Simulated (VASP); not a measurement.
# SiC16 in VASP: single point with PBE+D3(BJ)

Aim: the single point of SiC16 with PBE+D3(BJ).

Everything below comes from runs of VASP 6.6.1. Logs are shortened: lines on timing, memory, paths and dates and some standing lists are left out, and cuts for length are marked.

## Step 1: The cell of the first run

The cell holds a slab with vacuum, 17 atoms: a = 4.930 Å, b = 4.422 Å, c = 22.694 Å, α = 90.00°, β = 90.00°, γ = 90.00°.

## Step 2: Single point, PBE+D3(BJ), collinear spin

The input, INCAR:

```
SYSTEM = SiC16
  ALGO = Normal
  DIPOL = 0.5 0.5 0.310
  EDIFF = 1E-6
  ENCUT = 520
  GGA = PE
  IDIPOL = 3
  ISIF = 2
  ISMEAR = 0
  ISPIN = 2
  IVDW = 12
  KPAR = 4
  LASPH = .True.
  LCHARG = .False.
  LDIPOL = .True.
  LORBIT = 11
  LREAL = Auto
  LWAVE = .False.
  MAGMOM = 0 0 0 0 0 0 0 0 0 0 0 0 0 0 0 0 2
  NBANDS = 52
  NELM = 150
  PREC = Accurate
  SIGMA = 0.05
```

The input, KPOINTS:

```
k-points
0
Gamma
  6 6 1
  0 0 0
```

The input, POSCAR:

```
SiC16
1.0
    4.9298676323      0.0000000000      0.0000000000
    0.0000000000      4.4224271195      0.0000000000
    0.0000000000      0.0000000000     22.6937497910
C Si
16 1
Direct
    0.2500000000      0.4155274488      0.1762599851
    0.7500000000      0.4155274488      0.1762599851
    0.0000000000      0.5195584910      0.2001803947
    0.5000000000      0.5195584910      0.2001803947
    0.0000000000      0.7272227621      0.2480852155
    0.5000000000      0.7272227621      0.2480852155
    0.2500000000      0.8312538043      0.2720056251
    0.7500000000      0.8312538043      0.2720056251
    0.2500000000      0.0442051686      0.3198734326
    0.7500000000      0.0442051686      0.3198734326
    0.0000000000      0.1500808487      0.3425973485
    0.5000000000      0.1500808487      0.3425973485
    0.0000000000      0.3779776253      0.3900566375
    0.5000000000      0.3779776253      0.3900566375
    0.2500000000      0.4764186278      0.4095290499
    0.7500000000      0.4764186278      0.4095290499
    0.3750000000      0.9764186278      0.5461305384
```

Potentials or basis: VASP PAW PBE potentials, release 64 (C, Si).

Run with:

```console
$ cat potpaw_PBE.64/C/POTCAR potpaw_PBE.64/Si/POTCAR > POTCAR
$ mpirun -np 4 vasp_std > vasp.out
```

OUTCAR:

```text
SYSTEM = SiC16
   EDIFF = 1E-6
   ENCUT = 520
   GGA = PE
   ISIF = 2
   ISMEAR = 0
   ISPIN = 2
   IVDW = 12
   LASPH = .True.
   LORBIT = 11
   LREAL = Auto
   NELM = 150
   PREC = Accurate
 IVDW          = 12

 ion  position               nearest neighbor table
   1  0.250  0.416  0.176-   3 1.42   4 1.42
   2  0.750  0.416  0.176-   3 1.42   4 1.42
   3  0.000  0.520  0.200-   5 1.42   2 1.42   1 1.42
   4  0.500  0.520  0.200-   6 1.42   2 1.42   1 1.42
   5  0.000  0.727  0.248-   3 1.42   7 1.42   8 1.42
   6  0.500  0.727  0.248-   4 1.42   7 1.42   8 1.42
   7  0.250  0.831  0.272-   5 1.42   6 1.42   9 1.44
   8  0.750  0.831  0.272-   5 1.42   6 1.42  10 1.44
   9  0.250  0.044  0.320-  11 1.42  12 1.42   7 1.44
  10  0.750  0.044  0.320-  11 1.42  12 1.42   8 1.44
  11  0.000  0.150  0.343-   9 1.42  10 1.42  13 1.48
  12  0.500  0.150  0.343-   9 1.42  10 1.42  14 1.48
  13  0.000  0.378  0.390-  15 1.38  16 1.38  11 1.48
  14  0.500  0.378  0.390-  15 1.38  16 1.38  12 1.48
  15  0.250  0.476  0.410-  13 1.38  14 1.38
  16  0.750  0.476  0.410-  13 1.38  14 1.38
  17  0.375  0.976  0.546-

  LATTYP: Found a simple orthorhombic cell.
 ALAT       =     4.4224271195
 B/A-ratio  =     1.1147425382
 C/A-ratio  =     5.1315147040

  Lattice vectors:

 A1 = (   0.0000000000,  -4.4224271195,   0.0000000000)
 A2 = (   4.9298676323,   0.0000000000,   0.0000000000)
 A3 = (   0.0000000000,   0.0000000000,  22.6937497910)

Analysis of symmetry for initial positions (statically):
=====================================================================
 Subroutine PRICEL returns:
 Original cell was already a primitive cell.

 Routine SETGRP: Setting up the symmetry group for a
 simple orthorhombic supercell.

 Subroutine GETGRP returns: Found  1 space group operations
 (whereof  1 operations were pure point group operations)
 out of a pool of  8 trial point group operations.

The static configuration has the point symmetry C_1 .

Analysis of symmetry for dynamics (positions and initial velocities):
=====================================================================
 Subroutine PRICEL returns:
 Original cell was already a primitive cell.

 Routine SETGRP: Setting up the symmetry group for a
 simple orthorhombic supercell.

 Subroutine GETGRP returns: Found  1 space group operations
 (whereof  1 operations were pure point group operations)
 out of a pool of  8 trial point group operations.

The dynamic configuration has the point symmetry C_1 .

Analysis of structural, dynamic, and magnetic symmetry:
=====================================================================
 Subroutine PRICEL returns:
[... 186 lines left out ...]

 E-fermi :  -2.0930     XC(G=0):  -4.4270

 val. band max:       -2.0947936983   @ k =   0.3333   0.0000   0.0000
 cond. band min:      -2.0871834912   @ k =   0.1667   0.5000   0.0000
 fundamental gap:      0.0076102071
 Fermi energy:        -2.0930435388

 spin component 1

 k-point     1 :       0.0000    0.0000    0.0000
  band No.  band energies     occupation
      1     -21.1645      1.00000
      2     -20.0472      1.00000
      3     -18.4146      1.00000
      4     -16.9097      1.00000
      5     -16.8801      1.00000
      6     -16.5647      1.00000
[... 969 lines left out ...]
     45       4.0701      0.00000
     46       4.4800      0.00000
 Fermi energy:        -2.0930435388

 spin component 2

 k-point     1 :       0.0000    0.0000    0.0000
  band No.  band energies     occupation
      1     -21.1886      1.00000
      2     -20.0906      1.00000
      3     -18.4700      1.00000
      4     -16.9342      1.00000
      5     -16.8998      1.00000
      6     -16.6039      1.00000
[... 969 lines left out ...]
     45       4.3204      0.00000
     46       4.4397      0.00000
 [bands above 46 left out]

------------------------ aborting loop because EDIFF is reached ----------------------------------------

 vacuum level on the upper side and lower side of the slab       (xc-potential included)        -1.199         0.911

 Edisp (eV)   -2.06564

 E8    (eV) :    -0.6201

  FORCE on cell =-STRESS in cart. coord.  units (eV):
  Direction    XX          YY          ZZ          XY          YZ          ZX
  --------------------------------------------------------------------------------------
  -------------------------------------------------------------------------------------
  Total       1.63764    -2.58032    -2.39015    -0.10527    -0.66209    -0.15135
  in kB       5.30308    -8.35570    -7.73987    -0.34088    -2.14402    -0.49012
  external pressure =       -3.60 kB  Pullay stress =        0.00 kB

 VOLUME and BASIS-vectors are now :
 -----------------------------------------------------------------------------
  energy-cutoff  :      520.00
  volume of cell :      494.77
      direct lattice vectors                 reciprocal lattice vectors
     4.929867632  0.000000000  0.000000000     0.202845203  0.000000000  0.000000000
     0.000000000  4.422427120  0.000000000     0.000000000  0.226120176  0.000000000
     0.000000000  0.000000000 22.693749791     0.000000000  0.000000000  0.044064996

 POSITION                                       TOTAL-FORCE (eV/Angst)
 -----------------------------------------------------------------------------------
      1.23247      1.83764      4.00000         0.001962      1.256856      1.607257
      3.69740      1.83764      4.00000        -0.002568      1.252572      1.605795
      0.00000      2.29771      4.54284        -0.000181     -1.953376     -2.383190
      2.46493      2.29771      4.54284         0.000966     -1.952759     -2.380194
      0.00000      3.21609      5.62998        -0.008711      0.838484      1.000153
      2.46493      3.21609      5.62998         0.007944      0.840272      1.000556
[... 9 lines left out ...]
      3.69740      2.10693      9.29375        -0.050175      0.133254      0.341284
      1.84870      4.31814     12.39375        -0.046903     -0.311431     -0.834626
 -----------------------------------------------------------------------------------
    total drift:                                0.000054     -0.020518     -0.036176

  FREE ENERGIE OF THE ION-ELECTRON SYSTEM (eV)
  ---------------------------------------------------
  free  energy   TOTEN  =      -138.3631627217 eV

  energy  without entropy=     -138.3474913429  energy(sigma->0) =     -138.35532703

 vacuum level on the upper side and lower side of the slab         1.927         4.168

 total charge

# of ion       s       p       d       tot
------------------------------------------
    1        0.925   1.515   0.000   2.440
    2        0.925   1.514   0.000   2.440
    3        0.864   1.776   0.000   2.640
    4        0.864   1.776   0.000   2.640
    5        0.868   1.763   0.000   2.631
    6        0.868   1.763   0.000   2.631
[... 9 lines left out ...]
   16        0.904   1.600   0.000   2.504
   17        0.960   0.502   0.000   1.462
--------------------------------------------------
tot         15.003  28.035   0.000  43.038

 magnetization (x)

# of ion       s       p       d       tot
------------------------------------------
    1       -0.001  -0.002   0.000  -0.003
    2       -0.001  -0.002   0.000  -0.003
    3       -0.000  -0.000   0.000  -0.000
    4       -0.000  -0.000   0.000  -0.000
    5       -0.000   0.001   0.000   0.001
    6       -0.000   0.001   0.000   0.001
[... 9 lines left out ...]
   16       -0.054  -0.343   0.000  -0.396
   17        0.004   0.284   0.000   0.288
--------------------------------------------------
tot         -0.046   0.019   0.000  -0.027
```

stdout:

```text
POSCAR found type information on POSCAR C Si
 POSCAR found :  2 types and      17 ions
 scaLAPACK will be used
 LDA part: xc-table for (Slater+PW92), standard interpolation
 POSCAR, INCAR and KPOINTS ok, starting setup
 FFT: planning ... GRIDC
 FFT: planning ... GRID_SOFT
 FFT: planning ... GRID
 WAVECAR not read
 entering main loop
```

Run time: 48 min. Hardware: 4 MPI ranks of Oxide Virtual Turin-like, shared host; peak memory 1.2 GiB.

What came out:

| Item | Value |
| --- | --- |
| Free energy | -138.3632 eV |
| Largest force | 3.081 eV/Å |
| Net moment | 0.45 μB per cell |
| Site moments | C -0.00, +0.00, -0.01, +0.01, -0.02, +0.13, -0.40 (each value once); Si +0.29 μB |
| Valence electrons inside the program's atomic spheres | C 2.44, 2.64, 2.63, 2.65, 2.62, 2.67, 2.51, 2.50 (each value once); Si 1.46 |
| Dispersion energy per atom | -0.122 eV |

Forces on the atoms (eV/Å):
```
C    0.002  1.257  1.607
C   -0.003  1.253  1.606
C    0.000 -1.953 -2.383
C    0.001 -1.953 -2.380
C   -0.009  0.838  1.000
C    0.008  0.840  1.001
C   -0.001 -0.156 -0.193
C    0.002 -0.174 -0.224
C    0.003 -0.048 -0.099
C   -0.003 -0.121 -0.189
C   -0.187  0.226  0.171
C    0.192  0.258  0.156
C    0.138 -0.620 -0.652
C   -0.146 -0.683 -0.744
C    0.099  1.213  1.816
C   -0.050  0.133  0.341
Si  -0.047 -0.311 -0.835
```
